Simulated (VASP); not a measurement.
# CdS (F-43m) in VASP: phonons with PBE+D3(BJ)

Aim: the phonons of CdS with PBE+D3(BJ).

All numbers are computed with VASP 6.6.1; they aren't measurements. Logs are shortened: lines on timing, memory, paths and dates and some standing lists are left out, and cuts for length are marked.

### 1 The cell of the first run

It takes space group F-43m (No. 216, cubic). The conventional cell has a = 5.853 Å, b = 5.853 Å, c = 5.853 Å, α = 90.00°, β = 90.00°, γ = 90.00°. Cd (site symmetry -43m) has 4 S at 2.53 Å within 3.3 Å. Within 3.3 Å of S (site symmetry -43m) lie 4 Cd at 2.53 Å.

### 2 Phonons, PBE+D3(BJ)

Input file INCAR:

```
ALGO     = Normal         # electronic algorithm
EDIFF    = 1E-8           # SCF threshold, eV
ENCUT    = 500            # plane-wave cutoff, eV
GGA      = PE             # functional
GGA_COMPAT= False        
IBRION   = 6              # ionic algorithm
ISIF     = 2              # what is computed and relaxed
ISMEAR   = 0              # smearing method
IVDW     = 12             # dispersion correction
LASPH    = True           # aspherical terms in the spheres
LCHARG   = False          # write CHGCAR
LREAL    = False          # projectors in reciprocal space
LWAVE    = False          # write WAVECAR
NBANDS   = 16             # bands
NELM     = 120            # most SCF steps
NFREE    = 2            
NSW      = 1              # ionic steps
POTIM    = 0.015          # step
PREC     = Accurate       # precision mode
SIGMA    = 0.01           # smearing width, eV
```

Input file KPOINTS:

```
k-points
0
Gamma
  8 8 8
```

Input file POSCAR:

```
CdS
1.0
    0.0000000000      2.9264011543      2.9264011543
    2.9264011543      0.0000000000      2.9264011543
    2.9264011543      2.9264011543      0.0000000000
Cd S
1 1
Direct
    0.0000000000      0.0000000000      0.0000000000
    0.2500000000      0.2500000000      0.2500000000
```

Potentials or basis: VASP PAW PBE potentials, release 64 (Cd, S).

Command:

```bash
$ cat potpaw_PBE.64/Cd/POTCAR potpaw_PBE.64/S/POTCAR > POTCAR
$ mpirun -np 1 vasp_std > vasp.out
```

OUTCAR:

```text
EDIFF = 1E-8
   ENCUT = 500
   GGA = PE
   IBRION = 6
   ISIF = 2
   ISMEAR = 0
   IVDW = 12
   LASPH = True
   LREAL = False
   NELM = 120
   NFREE = 2
   NSW = 1
   POTIM = 0.015
   PREC = Accurate
 IVDW          = 12

 ion  position               nearest neighbor table
   1  0.000  0.000  0.000-   2 2.53   2 2.53   2 2.53   2 2.53
   2  0.250  0.250  0.250-   1 2.53   1 2.53   1 2.53   1 2.53

  LATTYP: Found a face centered cubic cell.
 ALAT       =     5.8528023086

  Lattice vectors:

 A1 = (   0.0000000000,   2.9264011543,   2.9264011543)
 A2 = (   2.9264011543,   0.0000000000,   2.9264011543)
 A3 = (   2.9264011543,   2.9264011543,   0.0000000000)

Analysis of symmetry for initial positions (statically):
=====================================================================
 Subroutine PRICEL returns:
 Original cell was already a primitive cell.

 Routine SETGRP: Setting up the symmetry group for a
 face centered cubic supercell.

 Subroutine GETGRP returns: Found 24 space group operations
 (whereof 24 operations were pure point group operations)
 out of a pool of 48 trial point group operations.

The static configuration has the point symmetry T_d .

Analysis of symmetry for dynamics (positions and initial velocities):
=====================================================================
 Subroutine PRICEL returns:
 Original cell was already a primitive cell.

 Routine SETGRP: Setting up the symmetry group for a
 face centered cubic supercell.

 Subroutine GETGRP returns: Found 24 space group operations
 (whereof 24 operations were pure point group operations)
 out of a pool of 48 trial point group operations.

The dynamic configuration has the point symmetry T_d .

 Subroutine INISYM returns: Found 24 space group operations
 (whereof 24 operations are pure point group operations),
 and found     1 'primitive' translations

----------------------------------------------------------------------------------------

                                     Primitive cell

  volume of cell :      50.1224

  direct lattice vectors                    reciprocal lattice vectors
     0.000000000  2.926401154  2.926401154    -0.170858325  0.170858325  0.170858325
     2.926401154  0.000000000  2.926401154     0.170858325 -0.170858325  0.170858325
     2.926401154  2.926401154  0.000000000     0.170858325  0.170858325 -0.170858325

  length of vectors
     4.138556201  4.138556201  4.138556201     0.295935300  0.295935300  0.295935300

  position of ions in fractional coordinates (direct lattice)
     0.000000000  0.000000000  0.000000000
     0.250000000  0.250000000  0.250000000

  ion indices of the primitive-cell ions
   primitive index   ion index
                 1           1
                 2           2

----------------------------------------------------------------------------------------

 KPOINTS: k-points

Automatic generation of k-mesh.
 Grid dimensions read from file:
 generate k-points for:    8    8    8

 Generating k-lattice:

  Cartesian coordinates                     Fractional coordinates (reciprocal lattice)
    -0.021357291  0.021357291  0.021357291     0.125000000  0.000000000  0.000000000
     0.021357291 -0.021357291  0.021357291     0.000000000  0.125000000  0.000000000
     0.021357291  0.021357291 -0.021357291     0.000000000  0.000000000  0.125000000

  Length of vectors
     0.036991913  0.036991913  0.036991913

  Shift w.r.t. Gamma in fractional coordinates (k-lattice)
     0.000000000  0.000000000  0.000000000

 Subroutine IBZKPT returns following result:
 ===========================================

 Found     29 irreducible k-points:

 Following reciprocal coordinates:
            Coordinates               Weight
  0.000000  0.000000  0.000000      1.000000
  0.125000  0.000000  0.000000      8.000000
  0.250000  0.000000  0.000000      8.000000
  0.375000  0.000000  0.000000      8.000000
  0.500000  0.000000  0.000000      4.000000
  0.125000  0.125000  0.000000      6.000000
[... 16 lines left out ...]
  0.500000  0.250000  0.125000     48.000000
 -0.375000  0.250000  0.125000     24.000000
 [... further k-points ...]
   k-points           NKPTS =     29   k-points in BZ     NKDIM =     29   number of bands    NBANDS=     16
   number of dos      NEDOS =    301   number of ions     NIONS =      2
   total plane-waves  NPLWV =  27000
   dimension x,y,z NGX =    30 NGY =   30 NGZ =   30
   dimension x,y,z NGXF=    60 NGYF=   60 NGZF=   60
   ions per type =               1   1
   NGX,Y,Z   is equivalent  to a cutoff of  12.05, 12.05, 12.05 a.u.
   NGXF,Y,Z  is equivalent  to a cutoff of  24.10, 24.10, 24.10 a.u.
 SYSTEM =  unknown system
   PREC   = accura    normal or accurate (medium, high low for compatibility)
   ISTART =      0    job   : 0-new  1-cont  2-samecut
   ICHARG =      2    charge: 1-file 2-atom 10-const
   ISPIN  =      1    spin polarized calculation?
   LNONCOLLINEAR =      F non collinear calculations
   LSORBIT =      F    spin-orbit coupling
   LASPH  =      T    aspherical Exc in radial PAW
   ENCUT  =  500.0 eV  36.75 Ry    6.06 a.u.   7.55  7.55  7.55*2*pi/ulx,y,z
   NELM   =    120;   NELMIN=  2; NELMDL= -5     # of ELM steps
   EDIFF  = 0.1E-07   stopping-criterion for ELM
   LREAL  =      F    real-space projection
   EDIFFG = 0.1E-06   stopping-criterion for IOM
   NSW    =     61    number of steps for IOM
   IBRION =      6    ionic relax: 0-MD 1-quasi-New 2-CG
   NFREE  =      2    steps in history (QN), initial steepest desc. (CG)
   ISIF   =      2    stress and relaxation
   ISYM   =      2    0-nonsym 1-usesym 2-fastsym
   POTIM  = 0.0150    time-step for ionic-motion
   TEBEG  =    0.0;   TEEND  =   0.0 temperature during run
   PSTRESS=    0.0 pullay stress
   NELECT =      18.0000    total number of electrons
   NUPDOWN=      -1.0000    fix difference up-down
   EMIN   =  10.00;   EMAX   =-10.00  energy-range for DOS
   EFERMI =   0.00;   METHOD = LEGACY
   ISMEAR =     0;   SIGMA  =   0.01  broadening in eV -4-tet -1-fermi 0-gaus
   EFERMI_NEDOS =   21; number of points for ismear=-14 and -15
   IALGO  =     38    algorithm
   IMIX   =      4    mixing-type and parameters
     AMIX     =   0.40;   BMIX     =  1.00
     AMIX_MAG =   1.60;   BMIX_MAG =  1.00
  volume/ion in A,a.u.               =      25.06       169.12
  Fermi-wavevector in a.u.,A,eV,Ry     =   1.163648  2.198977 18.423347  1.354078
  Thomas-Fermi vector in A             =   2.300196
   LORBIT       =      0    0 simple, 1 ext, 2 COOP (PROOUT), +10 PAW based schemes
   GGA     = PE    functional components
   LHFCALC =     F    Hartree Fock is set to
   AEXX    =    0.0000 exact exchange contribution
   IVDW    =    12    specifies the selected vdW correction
   LEPSILON=     F    determine dielectric tensor
   LRPA    =     F    only Hartree local field effects (RPA)
 finite differences with symmetry
 non-spin polarized calculation
 Gauss-broadening in eV      SIGMA  =   0.01
  energy-cutoff  :      500.00
  volume of cell :       50.12
 maximum number of plane-waves:      1287
   NGX = 15   NGY = 15   NGZ = 15

--------------------------------------- Ionic step        1  -------------------------------------------

 number of electron      17.9999998 magnetization

 Free energy of the ion-electron system (eV)
  ---------------------------------------------------
  ext. energy  EPLUGINS =         0.00000000
  ---------------------------------------------------
  free energy    TOTEN  =        -6.13033997 eV

  energy without entropy =       -6.13033997  energy(sigma->0) =       -6.13033997

------------------------ aborting loop because EDIFF is reached ----------------------------------------

 Edisp (eV)   -0.60630

 E8    (eV) :    -0.2470
[... 151 lines left out ...]
--------------------------------------- Ionic step        5  -------------------------------------------

 number of electron      17.9999999 magnetization

 Free energy of the ion-electron system (eV)
  ---------------------------------------------------
  ext. energy  EPLUGINS =         0.00000000
  ---------------------------------------------------
  free energy    TOTEN  =        -6.12977255 eV

  energy without entropy =       -6.12977255  energy(sigma->0) =       -6.12977255

 E-fermi :   1.3354     XC(G=0):  -9.1021

 val. band max:        1.2320778913   @ k =   0.0000   0.0000   0.0000
 cond. band min:       2.3552140194   @ k =   0.0000   0.0000   0.0000
 fundamental gap:      1.1231361281
 Fermi energy:         1.3353948176

 k-point     1 :       0.0000    0.0000    0.0000
  band No.  band energies     occupation
      1     -11.0805      2.00000
      2      -6.4746      2.00000
      3      -6.4642      2.00000
      4      -6.4540      2.00000
      5      -5.9982      2.00000
      6      -5.9981      2.00000
[... 433 lines left out ...]
      3      -6.2611      2.00000
      4      -6.0238      2.00000
      5      -5.9724      2.00000
      6      -5.5168      2.00000
[... 8 lines left out ...]
     15      13.4982      0.00000
     16      14.3762      0.00000

 [... further k-points ...]

------------------------ aborting loop because EDIFF is reached ----------------------------------------

 Edisp (eV)   -0.60631

 E8    (eV) :    -0.2470
[... 25 lines left out ...]
  FREE ENERGIE OF THE ION-ELECTRON SYSTEM (eV)
  ---------------------------------------------------
  free  energy   TOTEN  =        -6.7360786528 eV

  energy  without entropy=       -6.7360786528  energy(sigma->0) =       -6.73607865

 INTERNAL STRAIN TENSORS FROM DISPLACED ATOMS
 ============================================

 INTERNAL STRAIN TENSOR FOR ION    1 for displacements in x,y,z  (eV/Angst):
          X           Y           Z          XY          YZ          ZX
  --------------------------------------------------------------------------------
  x     0.00000     0.00000     0.00000     0.00000     6.88302     0.00000
  y     0.00000    -0.00000     0.00000     0.00000     0.00000     6.88302
  z     0.00000     0.00000     0.00000     6.88302     0.00000     0.00000

 INTERNAL STRAIN TENSOR FOR ION    2 for displacements in x,y,z  (eV/Angst):
          X           Y           Z          XY          YZ          ZX
  --------------------------------------------------------------------------------
  x     0.00000     0.00000     0.00000     0.00000    -6.88097     0.00000
  y     0.00000     0.00000     0.00000     0.00000     0.00000    -6.88097
  z     0.00000     0.00000     0.00000    -6.88097     0.00000     0.00000

 Eigenvectors and eigenvalues of the dynamical matrix
 ----------------------------------------------------

   1 f  =    7.020088 THz    44.108513 2PiTHz  234.164926 cm-1    29.032738 meV
             X         Y         Z           dx          dy          dz
      0.000000  0.000000  0.000000     0.471229   -0.000000   -0.000000
      1.463201  1.463201  1.463201    -0.882011   -0.000000    0.000000
[... 21 lines left out ...]
   6 f/i=    0.000944 THz     0.005929 2PiTHz    0.031474 cm-1     0.003902 meV
             X         Y         Z           dx          dy          dz
      0.000000  0.000000  0.000000    -0.882011    0.000000   -0.000000
      1.463201  1.463201  1.463201    -0.471229    0.000000    0.000000

 ELASTIC MODULI CONTR FROM IONIC RELAXATION (kBar)
 Direction    XX          YY          ZZ          XY          YZ          ZX
 --------------------------------------------------------------------------------
 XX          -0.0000     -0.0000     -0.0000     -0.0000     -0.0000      0.0000
 YY          -0.0000     -0.0000      0.0000      0.0000      0.0000      0.0000
 ZZ          -0.0000      0.0000     -0.0000     -0.0000      0.0000      0.0000
 XY          -0.0000      0.0000     -0.0000   -300.8784     -0.0000     -0.0000
 YZ          -0.0000      0.0000      0.0000     -0.0000   -300.8784     -0.0000
 ZX           0.0000      0.0000      0.0000     -0.0000     -0.0000   -300.8784
 --------------------------------------------------------------------------------
```

It took 2.8 min on 1 thread of Intel Xeon 8481C, shared host; peak memory 0.27 GiB.

What came out:

```yaml
Highest_phonon_frequency_at_Γ_LO-TO_splitting_left_out: 234 cm⁻¹
Dispersion_energy_per_atom: -0.303 eV
```

Phonon frequencies in cm⁻¹ (negative: imaginary):
| q point | frequencies |
| --- | --- |
| (0.000, 0.000, 0.000) | 0 0 0 234 234 234 |
